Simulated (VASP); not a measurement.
Here is a VASP 6.6.1 calculation.

File INCAR:

```
SYSTEM = LaHg2
ALGO = Normal
EDIFF = 1E-8
ENCUT = 520
GGA = CA
ISIF = 2
ISMEAR = -1
LASPH = .TRUE.
LCHARG = .FALSE.
LEFG = .TRUE.
LREAL = .FALSE.
LWAVE = .FALSE.
NBANDS = 24
NELM = 100
PREC = Accurate
SIGMA = 0.08
```

The input KPOINTS:

```
k-points
0
G
  8 8 9
  0 0 0
```

POSCAR

```
LaHg2
1.0
    4.9579982887      0.0000000000      0.0000000000
   -2.4789991444      4.2937524700      0.0000000000
    0.0000000000      0.0000000000      3.6764000000
La Hg
1 2
Direct
    0.0000000000      0.0000000000      0.0000000000
    0.3333333333      0.6666666667      0.5000000000
    0.6666666667      0.3333333333      0.5000000000
```

Potentials or basis: VASP PAW LDA potentials, release 64 (La, Hg).

Command:

```sh
$ cat potpaw_LDA.64/La/POTCAR potpaw_LDA.64/Hg/POTCAR > POTCAR
$ mpirun -np 1 vasp_std > vasp.out
```

(1) Estimate the band gap on the k mesh.

(2) What does it give for the pressure?

Answers

(1) zero (an odd number of electrons rules out a gap without spin polarisation).

(2) -3.0 GPa.

Caveat: the cell differs from its parent crystal (zz strain of +1 %); without QUAD_EFG the Cq values of the log hold for a quadrupole moment of 1 mb, not for the nuclei; spin-orbit coupling is left out, which moves the levels of the heavy elements.

The VASP run behind this (3 atoms in its input) took 62 s on one MPI rank of Intel Xeon 6975P-C (Granite Rapids). The host was shared with other jobs.
